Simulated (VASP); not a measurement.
TiTl2I6O18: electric field gradients with PBE

Crystal: TiTl2I6O18.

```
CELL_PARAMETERS angstrom
5.63120 3.25118 3.74710
-5.63120 3.25118 3.74710
0.00000 -6.50235 3.74710
ATOMIC_POSITIONS crystal
Ti 0.50000 0.50000 0.50000
Tl 0.83104 0.83104 0.83104
Tl 0.16896 0.16896 0.16896
I 0.70492 0.12398 0.33982
I 0.33982 0.70492 0.12398
I 0.12398 0.33982 0.70492
I 0.29508 0.87602 0.66018
I 0.66018 0.29508 0.87602
I 0.87602 0.66018 0.29508
O 0.54825 0.29821 0.33577
O 0.33577 0.54825 0.29821
O 0.29821 0.33577 0.54825
O 0.45175 0.70179 0.66423
O 0.66423 0.45175 0.70179
O 0.70179 0.66423 0.45175
O 0.90772 0.29162 0.39289
O 0.39289 0.90772 0.29162
O 0.29162 0.39289 0.90772
O 0.09228 0.70838 0.60711
O 0.60711 0.09228 0.70838
O 0.70838 0.60711 0.09228
O 0.68598 0.07984 0.09621
O 0.09621 0.68598 0.07984
O 0.07984 0.09621 0.68598
O 0.31402 0.92016 0.90379
O 0.90379 0.31402 0.92016
O 0.92016 0.90379 0.31402
```

| Item | Value |
| --- | --- |
| Program | VASP 6.6.1 |
| Task | electric field gradients |
| Functional | PBE |
| Potentials or basis | VASP PAW PBE potentials, release 64 (Ti_sv, Tl_d, I, O) |
| Cutoff | 520 eV |
| k mesh | 3 × 3 × 3 |
| Occupations | fermi-dirac, width 0.02 eV |
| Spin | no spin polarisation |
| Dipole correction | no |
| Further INCAR settings | LREAL = Auto; ALGO = Normal; EDIFF = 1e-08; NBANDS = 113 |

* Pressure: 7.4 GPa
* Largest force: 1.104 eV/Å
* Band gap on the k mesh: 2.66 eV (least direct gap 2.72 eV)
* Largest electric field gradient by atom: Ti -9.7; Tl +22.1; I -525.6; O +118.6, +129.4, +147.8 (each value once) V/Å²

Forces on the atoms (eV/Å):
```
Ti   0.000  0.000  0.000
Tl   0.000  0.000  0.046
Tl   0.000  0.000 -0.046
I    0.408 -1.010 -0.175
I    0.671  0.858 -0.175
I   -1.079  0.152 -0.175
I   -0.408  1.010  0.175
I   -0.671 -0.858  0.175
I    1.079 -0.152  0.175
O   -0.155  0.208 -0.212
O   -0.103 -0.238 -0.212
O    0.258  0.030 -0.212
O    0.155 -0.208  0.212
O    0.103  0.238  0.212
O   -0.258 -0.030  0.212
O    0.034  0.370  0.586
O   -0.338 -0.155  0.586
O    0.304 -0.215  0.586
O   -0.034 -0.370 -0.586
O    0.338  0.155 -0.586
O   -0.304  0.215 -0.586
O    0.079  0.522 -0.458
O   -0.491 -0.192 -0.458
O    0.412 -0.329 -0.458
O   -0.079 -0.522  0.458
O    0.491  0.192  0.458
O   -0.412  0.329  0.458
```

Stress tensor (GPa, compression positive):
```
7.36 0.00 0.00
0.00 7.36 0.00
0.00 0.00 7.58
```

Levels at points of the mesh, in eV from the valence-band top:
```tsv
k point	band 92	band 93	band 94	band 95	band 96	band 97
(0.00, 0.00, 0.00)	-0.62	-0.34	-0.15	2.86	2.87	2.87
```

Electric field gradients, principal values (V/Å²):
```csv
atom,least,middle,greatest (by size)
1 Ti,4.856,4.856,-9.712
2 Tl,-11.036,-11.036,22.072
3 Tl,-11.036,-11.036,22.072
4 I,177.513,348.088,-525.601
5 I,177.513,348.088,-525.601
6 I,177.513,348.088,-525.601
7 I,177.513,348.088,-525.601
8 I,177.513,348.088,-525.601
9 I,177.513,348.088,-525.601
10 O,-53.720,-64.861,118.581
11 O,-53.720,-64.861,118.581
12 O,-53.720,-64.861,118.581
13 O,-53.720,-64.861,118.581
14 O,-53.720,-64.861,118.581
15 O,-53.720,-64.861,118.581
16 O,-55.230,-74.135,129.366
17 O,-55.230,-74.135,129.366
18 O,-55.230,-74.135,129.366
19 O,-55.230,-74.135,129.366
20 O,-55.230,-74.135,129.366
21 O,-55.230,-74.135,129.366
22 O,-59.272,-88.541,147.813
23 O,-59.272,-88.541,147.813
24 O,-59.272,-88.541,147.813
25 O,-59.272,-88.541,147.813
26 O,-59.272,-88.541,147.813
27 O,-59.272,-88.541,147.813
```

Wall time 16 min on 1 thread of Intel(R) Xeon(R) Processor (Emerald Rapids), with other jobs on the host, peak memory 0.53 GiB.

Caveat: the cell stands under pressure; without QUAD_EFG the Cq values of the log hold for a quadrupole moment of 1 mb, not for the nuclei; spin-orbit coupling is left out, which moves the levels of the heavy elements; forces of over 1 eV/Å act on the atoms, so gaps and moduli don't describe the material at rest. A k mesh can miss the band edges.
